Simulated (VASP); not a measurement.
Set up this calculation in VASP 6.6.1, as the native input.

```yaml
Task: single point
Functional: PBE
Potentials_or_basis: VASP PAW PBE potentials, release 64 (Na_pv, I)
Cutoff: 520 eV
k_mesh: 6 × 6 × 4
Occupations: fermi-dirac, width 0.02 eV
Spin: no spin polarisation
Dipole_correction: no
Further_INCAR_settings: ALGO = Normal; EDIFF = 1e-06; NBANDS = 22
```

The structure of NaI lies in POSCAR:

```
NaI
1.0
    5.4164419447      0.0000000000      0.0000000000
   -2.7082209723      4.6907763222      0.0000000000
    0.0000000000      0.0000000000      6.4622147437
Na I
2 2
Direct
    0.3333333333      0.6666666667      0.2500000000
    0.6666666667      0.3333333333      0.7500000000
    0.6666666667      0.3333333333      0.2500000000
    0.3333333333      0.6666666667      0.7500000000
```

The input as run:

INCAR

```
SYSTEM = NaI
PREC = Accurate ; ENCUT = 520
EDIFF = 1E-6 ; ISMEAR = -1
SIGMA = 0.02 ; LREAL = .FALSE.
LASPH = .TRUE. ; NELM = 100
ALGO = Normal ; ISIF = 2
LWAVE = .FALSE. ; LCHARG = .FALSE.
GGA = PE ; NBANDS = 22
```

KPOINTS

```
Automatic mesh
0
G
  6 6 4
  0 0 0
```

Potentials or basis: VASP PAW PBE potentials, release 64 (Na_pv, I).

Command:

```sh
$ cat potpaw_PBE.64/Na_pv/POTCAR potpaw_PBE.64/I/POTCAR > POTCAR
$ mpirun -np 1 vasp_std > vasp.out
```

Results of the run:

The pressure is 0.4 GPa and the band gap on the k mesh is 3.56 eV.

Caveat: spin-orbit coupling is left out, which moves the levels of the heavy elements.

Run time: 100 s on 1 thread of Intel Xeon 8259CL (shared host), peak memory 0.28 GiB.
